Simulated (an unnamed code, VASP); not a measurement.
# One calculation of Si3N2, two programs

```xyz
5
Lattice="1.3827 0.7983 7.8060 -1.3827 0.7983 7.8060 0.0000 -1.5966 7.8060" Properties=species:S:1:pos:R:3 pbc="T T T"
Si    0.0000    0.0000   18.3392
Si    0.0000    0.0000    5.0789
Si    0.0000    0.0000    0.0000
N     0.0000    0.0000   14.5878
N     0.0000    0.0000    8.8302
```

Alike in both runs: functional PBE; k mesh 12 × 12 × 12; occupations gaussian, width 0.1 eV; no spin polarisation.

The unnamed code relaxed the structure, and its values are those at the end. VASP's run is a single point on that final structure, the one shown.

|  | VASP | unnamed code |
| --- | --- | --- |
| version | VASP 6.6.1 | unnamed code |
| potentials or method | VASP PAW PBE potentials, release 64 (Si, N), cutoff 520 eV | scalar-relativistic, plane waves, PAW |
| valence electrons in the cell | 22 | 22 |

```csv
,VASP,unnamed code,unnamed code less VASP
gap on the k mesh at the Fermi level (eV),none,none,-
pressure (GPa),0.1,0.1,-0.01
```

A gap of «none» marks a metal or a gap that the smearing closes. With one functional, cell and mesh, what is left measures potentials, basis and numerics.

Cost of the runs:

- unnamed code: 175 s of wall time on 1 thread of an Intel Xeon Platinum 8259CL (Skylake/Cascade Lake), started by `dft run input.yaml --threads 1 --pin off --max-ram 2560MiB --backend cpu --events-out ev --progress --plain --runs-dir out`.

Each run was timed once on a shared host, so it is rough. The unnamed code's time covers its whole relaxation, of 17 steps. The unnamed code was a development build.
